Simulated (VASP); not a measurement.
# Li2O (Fm-3m) in VASP: notebook

The runs below take Li2O through single point, with PBE.

All numbers are computed with VASP 6.6.1; they aren't measurements. Logs are shortened: lines on timing, memory, paths and dates and some standing lists are left out, and cuts for length are marked.

### 1 The cell of the first run

It takes space group Fm-3m (No. 225, cubic). The conventional cell has a = 4.654 Å, b = 4.654 Å, c = 4.654 Å, α = 90.00°, β = 90.00°, γ = 90.00°. Within 2.7 Å of O (site symmetry m-3m) lie 8 Li at 2.02 Å. Li (site symmetry -43m) has 4 O at 2.02 Å and 6 Li at 2.33 Å within 2.7 Å.

### 2 Single point, PBE

INCAR

```
SYSTEM = Li2O
ALGO = Normal ; EDIFF = 1E-6
ENCUT = 750 ; GGA = PE
GGA_COMPAT = .False. ; ISIF = 2
ISMEAR = 0 ; LASPH = .True.
LCHARG = .False. ; LREAL = .False.
LWAVE = .False. ; NBANDS = 13
NELM = 120 ; PREC = Accurate
SIGMA = 0.017
```

KPOINTS

```
k-points
0
Gamma
  10 10 10
  0 0 0
```

POSCAR

```
Li2O
1.0
    0.0000000000      2.3268543819      2.3268543819
    2.3268543819      0.0000000000      2.3268543819
    2.3268543819      2.3268543819      0.0000000000
O Li
1 2
Direct
    0.0000000000      0.0000000000      0.0000000000
    0.2500000000      0.2500000000      0.2500000000
    0.7500000000      0.7500000000      0.7500000000
```

Potentials or basis: VASP PAW PBE potentials, release 64 (O, Li_sv).

On the command line:

```console
> cat potpaw_PBE.64/O/POTCAR potpaw_PBE.64/Li_sv/POTCAR > POTCAR
> mpirun -np 1 vasp_std > vasp.out
```

OUTCAR:

```text
SYSTEM = Li2O
   EDIFF = 1E-6
   ENCUT = 750
   GGA = PE
   ISIF = 2
   ISMEAR = 0
   LASPH = .True.
   LREAL = .False.
   NELM = 120
   PREC = Accurate

 ion  position               nearest neighbor table
   1  0.000  0.000  0.000-   3 2.02   3 2.02   3 2.02   2 2.02   3 2.02   2 2.02   2 2.02   2 2.02

   2  0.250  0.250  0.250-   1 2.02   1 2.02   1 2.02   1 2.02   3 2.33   3 2.33   3 2.33   3 2.33
                             3 2.33   3 2.33
   3  0.750  0.750  0.750-   1 2.02   1 2.02   1 2.02   1 2.02   2 2.33   2 2.33   2 2.33   2 2.33
                             2 2.33   2 2.33

  LATTYP: Found a face centered cubic cell.
 ALAT       =     4.6537087638

  Lattice vectors:

 A1 = (   0.0000000000,   2.3268543819,   2.3268543819)
 A2 = (   2.3268543819,   0.0000000000,   2.3268543819)
 A3 = (   2.3268543819,   2.3268543819,   0.0000000000)

Analysis of symmetry for initial positions (statically):
=====================================================================
 Subroutine PRICEL returns:
 Original cell was already a primitive cell.

 Routine SETGRP: Setting up the symmetry group for a
 face centered cubic supercell.

 Subroutine GETGRP returns: Found 48 space group operations
 (whereof 48 operations were pure point group operations)
 out of a pool of 48 trial point group operations.

The static configuration has the point symmetry O_h .

Analysis of symmetry for dynamics (positions and initial velocities):
=====================================================================
 Subroutine PRICEL returns:
 Original cell was already a primitive cell.

 Routine SETGRP: Setting up the symmetry group for a
 face centered cubic supercell.

 Subroutine GETGRP returns: Found 48 space group operations
 (whereof 48 operations were pure point group operations)
 out of a pool of 48 trial point group operations.

The dynamic configuration has the point symmetry O_h .

 Subroutine INISYM returns: Found 48 space group operations
 (whereof 48 operations are pure point group operations),
 and found     1 'primitive' translations

----------------------------------------------------------------------------------------

                                     Primitive cell

  volume of cell :      25.1963

  direct lattice vectors                    reciprocal lattice vectors
     0.000000000  2.326854382  2.326854382    -0.214882377  0.214882377  0.214882377
     2.326854382  0.000000000  2.326854382     0.214882377 -0.214882377  0.214882377
     2.326854382  2.326854382  0.000000000     0.214882377  0.214882377 -0.214882377

  length of vectors
     3.290669025  3.290669025  3.290669025     0.372187194  0.372187194  0.372187194

  position of ions in fractional coordinates (direct lattice)
     0.000000000  0.000000000  0.000000000
     0.250000000  0.250000000  0.250000000
     0.750000000  0.750000000  0.750000000

  ion indices of the primitive-cell ions
   primitive index   ion index
                 1           1
                 2           2
                 3           3

----------------------------------------------------------------------------------------

 KPOINTS: k-points

Automatic generation of k-mesh.
 Grid dimensions read from file:
 generate k-points for:   10   10   10

 Generating k-lattice:

  Cartesian coordinates                     Fractional coordinates (reciprocal lattice)
    -0.021488238  0.021488238  0.021488238     0.100000000  0.000000000  0.000000000
     0.021488238 -0.021488238  0.021488238     0.000000000  0.100000000  0.000000000
     0.021488238  0.021488238 -0.021488238     0.000000000  0.000000000  0.100000000

  Length of vectors
     0.037218719  0.037218719  0.037218719

  Shift w.r.t. Gamma in fractional coordinates (k-lattice)
     0.000000000  0.000000000  0.000000000

 Subroutine IBZKPT returns following result:
 ===========================================

 Found     47 irreducible k-points:

 Following reciprocal coordinates:
            Coordinates               Weight
  0.000000  0.000000  0.000000      1.000000
  0.100000  0.000000  0.000000      8.000000
  0.200000  0.000000  0.000000      8.000000
  0.300000  0.000000  0.000000      8.000000
  0.400000  0.000000  0.000000      8.000000
  0.500000  0.000000  0.000000      4.000000
[... 16 lines left out ...]
  0.300000  0.300000  0.000000      6.000000
  0.400000  0.300000  0.000000     24.000000
 [... further k-points ...]
   k-points           NKPTS =     47   k-points in BZ     NKDIM =     47   number of bands    NBANDS=     13
   number of dos      NEDOS =    301   number of ions     NIONS =      3
   total plane-waves  NPLWV =  27000
   dimension x,y,z NGX =    30 NGY =   30 NGZ =   30
   dimension x,y,z NGXF=    60 NGYF=   60 NGZF=   60
   ions per type =               1   2
   NGX,Y,Z   is equivalent  to a cutoff of  15.16, 15.16, 15.16 a.u.
   NGXF,Y,Z  is equivalent  to a cutoff of  30.31, 30.31, 30.31 a.u.
 SYSTEM =  Li2O
   PREC   = accura    normal or accurate (medium, high low for compatibility)
   ISTART =      0    job   : 0-new  1-cont  2-samecut
   ICHARG =      2    charge: 1-file 2-atom 10-const
   ISPIN  =      1    spin polarized calculation?
   LNONCOLLINEAR =      F non collinear calculations
   LSORBIT =      F    spin-orbit coupling
   LASPH  =      T    aspherical Exc in radial PAW
   ENCUT  =  750.0 eV  55.12 Ry    7.42 a.u.   7.35  7.35  7.35*2*pi/ulx,y,z
   NELM   =    120;   NELMIN=  2; NELMDL= -5     # of ELM steps
   EDIFF  = 0.1E-05   stopping-criterion for ELM
   LREAL  =      F    real-space projection
   EDIFFG = 0.1E-04   stopping-criterion for IOM
   NSW    =      0    number of steps for IOM
   IBRION =     -1    ionic relax: 0-MD 1-quasi-New 2-CG
   NFREE  =      0    steps in history (QN), initial steepest desc. (CG)
   ISIF   =      2    stress and relaxation
   ISYM   =      2    0-nonsym 1-usesym 2-fastsym
   POTIM  = 0.5000    time-step for ionic-motion
   TEBEG  =    0.0;   TEEND  =   0.0 temperature during run
   PSTRESS=    0.0 pullay stress
   NELECT =      12.0000    total number of electrons
   NUPDOWN=      -1.0000    fix difference up-down
   EMIN   =  10.00;   EMAX   =-10.00  energy-range for DOS
   EFERMI =   0.00;   METHOD = LEGACY
   ISMEAR =     0;   SIGMA  =   0.02  broadening in eV -4-tet -1-fermi 0-gaus
   EFERMI_NEDOS =   21; number of points for ismear=-14 and -15
   IALGO  =     38    algorithm
   IMIX   =      4    mixing-type and parameters
     AMIX     =   0.40;   BMIX     =  1.00
     AMIX_MAG =   1.60;   BMIX_MAG =  1.00
  volume/ion in A,a.u.               =       8.40        56.68
  Fermi-wavevector in a.u.,A,eV,Ry     =   1.278467  2.415951 22.238406  1.634477
  Thomas-Fermi vector in A             =   2.411008
   LORBIT       =      0    0 simple, 1 ext, 2 COOP (PROOUT), +10 PAW based schemes
   GGA     = PE    functional components
   LHFCALC =     F    Hartree Fock is set to
   AEXX    =    0.0000 exact exchange contribution
   IVDW    =     0    specifies the selected vdW correction
   LEPSILON=     F    determine dielectric tensor
   LRPA    =     F    only Hartree local field effects (RPA)
 non-spin polarized calculation
 Gauss-broadening in eV      SIGMA  =   0.02
  energy-cutoff  :      750.00
  volume of cell :       25.20
 maximum number of plane-waves:      1211
 NGX is ok and might be reduce to    30
   NGX = 15   NGY = 15   NGZ = 15

 number of electron      11.9999997 magnetization

 Free energy of the ion-electron system (eV)
  ---------------------------------------------------
  ext. energy  EPLUGINS =         0.00000000
  ---------------------------------------------------
  free energy    TOTEN  =       -14.35442421 eV

  energy without entropy =      -14.35442421  energy(sigma->0) =      -14.35442421

 E-fermi :   1.3948     XC(G=0):  -9.6599

 val. band max:        1.2184559174   @ k =   0.0000   0.0000   0.0000
 cond. band min:       6.1543378613   @ k =   0.5000   0.5000   0.0000
 fundamental gap:      4.9358819438
 Fermi energy:         1.3948404017

 k-point     1 :       0.0000    0.0000    0.0000
  band No.  band energies     occupation
      1     -41.8082      2.00000
      2     -41.5013      2.00000
      3     -14.1937      2.00000
      4       1.2185      2.00000
      5       1.2185      2.00000
      6       1.2185      2.00000
      7       6.3252      0.00000
      8      13.0285      0.00000
      9      13.0285      0.00000
     10      13.0285      0.00000
     11      19.9870      0.00000
     12      19.9870      0.00000
     13      19.9870      0.00000

 k-point     2 :       0.1000    0.0000    0.0000
  band No.  band energies     occupation
      1     -41.7996      2.00000
      2     -41.5077      2.00000
      3     -14.1744      2.00000
      4       0.8830      2.00000
      5       1.1726      2.00000
      6       1.1726      2.00000
      7       6.6014      0.00000
      8      13.0369      0.00000
      9      13.1705      0.00000
     10      13.1705      0.00000
     11      18.9788      0.00000
     12      18.9788      0.00000
     13      20.3045      0.00000

 k-point     3 :       0.2000    0.0000    0.0000
  band No.  band energies     occupation
      1     -41.7747      2.00000
      2     -41.5267      2.00000
      3     -14.1215      2.00000
      4       0.1139      2.00000
      5       1.0575      2.00000
      6       1.0575      2.00000
      7       7.2984      0.00000
      8      12.9372      0.00000
      9      13.4341      0.00000
     10      13.4341      0.00000
     11      17.9832      0.00000
     12      17.9832      0.00000
     13      21.1536      0.00000
[... 305 lines left out ...]
 k-point    23 :       0.3000    0.3000    0.0000
  band No.  band energies     occupation
      1     -41.7300      2.00000
      2     -41.5584      2.00000
      3     -14.0165      2.00000
      4      -0.0416      2.00000
      5       0.2983      2.00000
      6       0.2983      2.00000
      7       7.0412      0.00000
      8      13.8667      0.00000
      9      13.8667      0.00000
     10      14.8075      0.00000
     11      15.1757      0.00000
     12      22.4156      0.00000
     13      24.2323      0.00000

 k-point    24 :       0.4000    0.3000    0.0000
  band No.  band energies     occupation
      1     -41.7082      2.00000
      2     -41.5753      2.00000
      3     -13.9739      2.00000
      4      -0.4035      2.00000
      5       0.1636      2.00000
      6       0.2018      2.00000
      7       7.0232      0.00000
      8      13.6439      0.00000
      9      14.0650      0.00000
     10      15.1004      0.00000
     11      15.9455      0.00000
     12      22.0584      0.00000
     13      23.0867      0.00000

 [... further k-points ...]

------------------------ aborting loop because EDIFF is reached ----------------------------------------

  FORCE on cell =-STRESS in cart. coord.  units (eV):
  Direction    XX          YY          ZZ          XY          YZ          ZX
  --------------------------------------------------------------------------------------
  -------------------------------------------------------------------------------------
  Total       -0.2708559     -0.2708559     -0.2708559      0.0000000     -0.0000000      0.0000000
  in kB      -17.2230973    -17.2230973    -17.2230973      0.0000000     -0.0000000      0.0000000
  external PRESSURE =     -17.2230973 kB  Pullay stress =       0.0000000 kB

 VOLUME and BASIS-vectors are now :
 -----------------------------------------------------------------------------
  energy-cutoff  :      750.00
  volume of cell :       25.20
      direct lattice vectors                 reciprocal lattice vectors
     0.000000000  2.326854382  2.326854382    -0.214882377  0.214882377  0.214882377
     2.326854382  0.000000000  2.326854382     0.214882377 -0.214882377  0.214882377
     2.326854382  2.326854382  0.000000000     0.214882377  0.214882377 -0.214882377

 POSITION                                       TOTAL-FORCE (eV/Angst)
 -----------------------------------------------------------------------------------
      0.00000      0.00000      0.00000        -0.000000      0.000000      0.000000
      1.16343      1.16343      1.16343         0.000000      0.000000      0.000000
      3.49028      3.49028      3.49028        -0.000000     -0.000000     -0.000000
 -----------------------------------------------------------------------------------
    total drift:                                0.000000     -0.000000      0.000000

  FREE ENERGIE OF THE ION-ELECTRON SYSTEM (eV)
  ---------------------------------------------------
  free  energy   TOTEN  =       -14.3544242078 eV

  energy  without entropy=      -14.3544242078  energy(sigma->0) =      -14.35442421
```

Run time: 45 s. Hardware: 1 thread of Intel Xeon 8259CL, shared host; peak memory 0.17 GiB.

Results:

```
Free energy            : -14.3544 eV
Pressure               : -1.7 GPa
Band gap on the k mesh : 4.94 eV, indirect (least direct gap 5.11 eV)
```

(Part 1 of 2 ends here.)
